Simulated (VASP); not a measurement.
## LiNiSb: single point with PBE

The system is LiNiSb.

```
CELL_PARAMETERS angstrom
-3.08442 -0.04535 2.86886
0.04653 2.89148 2.87004
-3.25538 3.06126 -0.21631
ATOMIC_POSITIONS crystal
Sb 0.83818 0.71363 0.76392
Li 0.21032 0.10021 0.14758
Ni 0.40109 0.28718 0.34212
```

```
Program             : VASP 6.6.1
Task                : single point
Functional          : PBE
Potentials or basis : VASP PAW PBE potentials, release 64 (Sb, Li_sv, Ni)
Cutoff              : 750 eV
k mesh              : 2 × 2 × 2, shifted
Occupations         : fermi-dirac, width 0.15 eV
Spin                : no spin polarisation
```

```yaml
Pressure: -0.9 GPa
Largest_force: 3.006 eV/Å
Band_gap_on_the_k_mesh: zero (band 9 reaches 6.09 eV, above the bottom of band 10 at 4.99 eV)
```

Forces on the atoms (eV/Å):
```
Sb   0.579 -0.458 -0.187
Li   1.544 -1.145 -1.214
Ni  -2.123  1.602  1.400
```

Stress tensor (GPa, compression positive):
```
 0.60 -3.22 -4.49
-3.22 -0.37  4.02
-4.49  4.02 -3.04
```

Levels at points of the mesh, in eV from the Fermi level:
| k point | band 6 | band 7 | band 8 | band 9 | band 10 | band 11 | band 12 | band 13 |
| --- | --- | --- | --- | --- | --- | --- | --- | --- |
| (0.25, 0.25, 0.25) | -1.22 | -1.17 | -0.64 | 1.00 | 1.34 | 3.80 | 4.23 | 4.87 |

Wall time 12 s on 1 thread of AMD EPYC 7R43 64-Core Processor (Zen 3), on a shared host, peak memory 0.19 GiB.

Caveat: the k points lie up to 0.91 Å⁻¹ apart; spin-orbit coupling is left out, which moves the levels of the heavy elements; forces of over 1 eV/Å act on the atoms, so gaps and moduli don't describe the material at rest. Spin polarisation is off, so any magnetic state and its effect on volume and gap are missing.
